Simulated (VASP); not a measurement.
Wanted: the native input for a VASP 6.6.1 run.

```yaml
Task: single point
Functional: PBEsol
Potentials_or_basis: VASP PAW PBE potentials, release 64 (Rb_sv)
Cutoff: 500 eV
k_mesh: 10 × 10 × 10
Occupations: fermi-dirac, width 0.05 eV
Spin: no spin polarisation
Dipole_correction: no
Further_INCAR_settings: ALGO = Normal; EDIFF = 1e-06; NBANDS = 10
```

The structure of Rb lies in POSCAR:

```
Rb
1.0
   -2.8093023939      2.8093023939      2.8093023939
    2.8093023939     -2.8093023939      2.8093023939
    2.8093023939      2.8093023939     -2.8093023939
Rb
1
Direct
    0.0000000000      0.0000000000      0.0000000000
```

The input as run:

INCAR

```
  ALGO = Normal
  EDIFF = 1E-6
  ENCUT = 500
  GGA = PS
  GGA_COMPAT = False
  ISIF = 2
  ISMEAR = -1
  LASPH = True
  LCHARG = True
  LELF = True
  LREAL = False
  LVHAR = True
  LWAVE = False
  NBANDS = 10
  NELM = 120
  PREC = Accurate
  SIGMA = 0.05
```

KPOINTS

```
k-points
0
Gamma
  10 10 10
```

Potentials or basis: VASP PAW PBE potentials, release 64 (Rb_sv).

The run is started by

```console
$ cat potpaw_PBE.64/Rb_sv/POTCAR > POTCAR
$ mpirun -np 1 vasp_std > vasp.out
```

It gave:

The pressure is -0.1 GPa and the band gap on the k mesh is zero (an odd number of electrons rules out a gap without spin polarisation).

Caveat: the PAW data sets were made with another functional, which shifts forces and pressure a little.

Run time: 27 s on 1 thread of Intel(R) Xeon(R) Processor (Emerald Rapids) (shared host), peak memory 0.21 GiB.
